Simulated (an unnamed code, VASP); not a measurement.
**Al2W2O in VASP and in the unnamed code**

```xyz
5
Lattice="3.3004 0.0000 0.0000 -1.6502 2.8582 0.0000 0.0000 0.0000 8.1052" Properties=species:S:1:pos:R:3 pbc="T T T"
Al    0.0000    1.9055    0.0000
Al    1.6502    0.9527    0.0000
W     0.0000    0.0000    6.2913
W     0.0000    0.0000    1.8139
O     0.0000    0.0000    0.0000
```

Alike in both runs: task relaxation of cell and atoms; functional PBE; k mesh 6 × 6 × 2; occupations gaussian, width 0.1 eV; no spin polarisation.

|  | VASP | unnamed code |
| --- | --- | --- |
| version | VASP 6.6.1 | unnamed code |
| potentials or method | VASP PAW PBE potentials, release 64 (Al, W_sv, O), cutoff 600 eV | scalar-relativistic, plane waves, PAW |
| valence electrons in the cell | 40 | 40 |

```csv
,VASP,unnamed code,unnamed code less VASP
"gap on the k mesh at the Fermi level, each at its own relaxed structure (eV)",none,none,-
relaxed volume (Å³/atom),19.49,19.87,+0.376
relaxed cell length with the largest relative difference (Å),4.228,4.282,+0.0537
```

A gap of «none» marks a metal or a gap that the smearing closes.

The k mesh is coarse, so the values compare programs but aren't converged. Spin-orbit coupling is off throughout. Noted on VASP's run: the volume moved by over 15 %.

How long it took:

|  | VASP | unnamed code |
| --- | --- | --- |
| wall time | not given | 27 s |
| run on | 1 core | 1 thread |
| processor | Intel Xeon Platinum 8259CL (Skylake/Cascade Lake) | Intel Xeon Platinum 8581C (Emerald Rapids) |
| launch command | `mpirun -np 1 vasp_std > vasp.out` | `dft run input.yaml --threads 1 --pin off --max-ram 2560MiB --backend cpu --events-out ev --progress --plain --runs-dir out` |

Each time is that of a single run on a shared host, so it is rough. The unnamed code's time covers its whole relaxation, of 20 steps. The unnamed code was a development build. These times show the scale of the cost.
